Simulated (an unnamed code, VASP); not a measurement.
# W4C: VASP beside the unnamed code

INCAR

```
PREC = Accurate
ENCUT = 520
EDIFF = 1E-6
ISMEAR = 0
SIGMA = 0.1
LREAL = F
LASPH = T
NELM = 150
ALGO = Normal
ISIF = 2
LWAVE = F
LCHARG = F
ISPIN = 2
MAGMOM = 0 0 0 0 2
LORBIT = 11
LMAXMIX = 4
LDIPOL = T
IDIPOL = 3
DIPOL = 0.5 0.5 0.327
GGA = PS
NBANDS = 42
```

File KPOINTS:

```
Automatic mesh
0
Gamma
  8 8 1
```

File POSCAR:

```
W4C
1.0
    3.1545348002      0.0000000000      0.0000000000
    0.0000000000      3.1545348002      0.0000000000
    0.0000000000      0.0000000000     21.5976290709
W C
4 1
Direct
    0.5000000000      0.5000000000      0.1852055143
    0.0000000000      0.0000000000      0.2582351693
    0.5000000000      0.5000000000      0.3339290903
    0.0000000000      0.0000000000      0.3980820785
    0.0000000000      0.5000000000      0.4605889396
```

Input for the unnamed code:

```yaml
crystal:
  lattice:
    - [3.1545348002, 0.0, 0.0]
    - [0.0, 3.1545348002, 0.0]
    - [0.0, 0.0, 21.5976290709]
  atoms:
    - { symbol: W, position: [0.5, 0.5, 0.1852055143] }
    - { symbol: W, position: [0.0, 0.0, 0.2582351693] }
    - { symbol: W, position: [0.5, 0.5, 0.3339290903] }
    - { symbol: W, position: [0.0, 0.0, 0.3980820785] }
    - { symbol: C, position: [0.0, 0.5, 0.4605889396], spin: 2.0 }
basis:
  ecutwfc: 420
kpoints:
  mp_grid: { grid: [8, 8, 1] }
hamiltonian:
  xc: pbesol
  pseudopotentials: { kind: paw, paw: { folder: soft_1 } }
scf:
  occupations: { method: gaussian, width: 0.1 }
output:
  forces: true
  eigenvalues: true
  populations: true
magnetization:
  spin_polarized: true
efield:
  axis: 3
  dipole_correction: true
  ramp_width: 0.04
```

Alike in both runs: task single point; functional PBEsol; k mesh 8 × 8 × 1; occupations gaussian, width 0.1 eV; collinear spin.

|  | VASP | unnamed code |
| --- | --- | --- |
| version | VASP 6.6.1 | unnamed code |
| potentials or method | VASP PAW PBE potentials, release 64 (W_sv, C) | scalar-relativistic, plane waves, PAW |
| plane-wave cutoff (eV) | 520 | 420 |
| valence electrons in the cell | 60 | 60 |

The unnamed code gave:

- gap on the k mesh at the Fermi level (eV): none
- rms of the force components (eV/Å): 1.488
- net moment per atom (μB): 0.00

Question: What did VASP give for the same quantities?

Answer: gap on the k mesh at the Fermi level (eV): none; rms of the force components (eV/Å): 1.484; net moment per atom (μB): 0.00.

VASP's potentials were made for PBE, not for PBEsol, and the unnamed code warns of the same on its side. Atom by atom the forces differ by 0.019 eV/Å (rms over components). A gap of «none» marks a metal or a gap that the smearing closes. The functional is the same, so the differences come from potentials, cutoffs and numerics. The unnamed code's warnings: seeded moment not kept.

Neither program's run includes spin-orbit coupling.

Run times:

- unnamed code: 80 s of wall time on 1 thread of an Arm Neoverse V1, started by `dft run input.yaml --threads 1 --pin off --max-ram 3072MiB --backend cpu --events-out ev --progress --plain --runs-dir out`.

Each run was timed once on a host shared with other jobs, which can slow it. A run may also have computed things that aren't shown. The unnamed code was a development build.
